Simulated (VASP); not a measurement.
A run of VASP 6.6.1 is set up as follows.

Contents of INCAR:

```
SYSTEM = Sb
PREC     = Accurate       ! precision mode
ENCUT    = 500            ! plane-wave cutoff, eV
EDIFF    = 1E-7           ! SCF threshold, eV
ISMEAR   = -1             ! smearing method
SIGMA    = 0.05           ! smearing width, eV
LREAL    = .False.        ! projectors in reciprocal space
LASPH    = .True.         ! aspherical terms in the spheres
NELM     = 120            ! most SCF steps
ALGO     = Normal         ! electronic algorithm
ISIF     = 4              ! what is computed and relaxed
LWAVE    = .False.        ! write WAVECAR
LCHARG   = .False.        ! write CHGCAR
GGA      = PE             ! functional
IBRION   = 2              ! ionic algorithm
NSW      = 50             ! ionic steps
EDIFFG   = -0.005         ! ionic threshold
GGA_COMPAT= .False.      
NELMIN   = 4
```

File KPOINTS:

```
Automatic mesh
0
Gamma
  13 13 7
  0 0 0
```

The input POSCAR:

```
Sb
1.0
    2.7802039763      0.0000000000      0.0000000000
   -1.3901019882      2.4077272711      0.0000000000
    0.0000000000      0.0000000000      4.2618150334
Sb
2
Direct
    0.3333333333      0.6666666667      0.2500000000
    0.6666666667      0.3333333333      0.7500000000
```

Potentials or basis: VASP PAW PBE potentials, release 64 (Sb).

Run with:

```bash
$ cat potpaw_PBE.64/Sb/POTCAR > POTCAR
$ mpirun -np 1 vasp_std > vasp.out
```

Problem. Estimate the band gap on the k mesh.

Solution. Zero (bands 5 and 6 overlap by 13.67 eV).

Final structure:
```
Sb
1.0
     2.73827    0.00000    0.00000
    -1.36914    2.37141    0.00000
     0.00000    0.00000    4.39334
Sb
2
Direct
  0.33333 0.66667 0.25000
  0.66667 0.33333 0.75000
```

Caveat: spin-orbit coupling is left out, which moves the levels of the heavy elements.

Timing: the PBE cell relaxation behind this (2 atoms in its input) took 37 s on one MPI rank of Intel Xeon 8481C. The host was shared, so the time is rough.
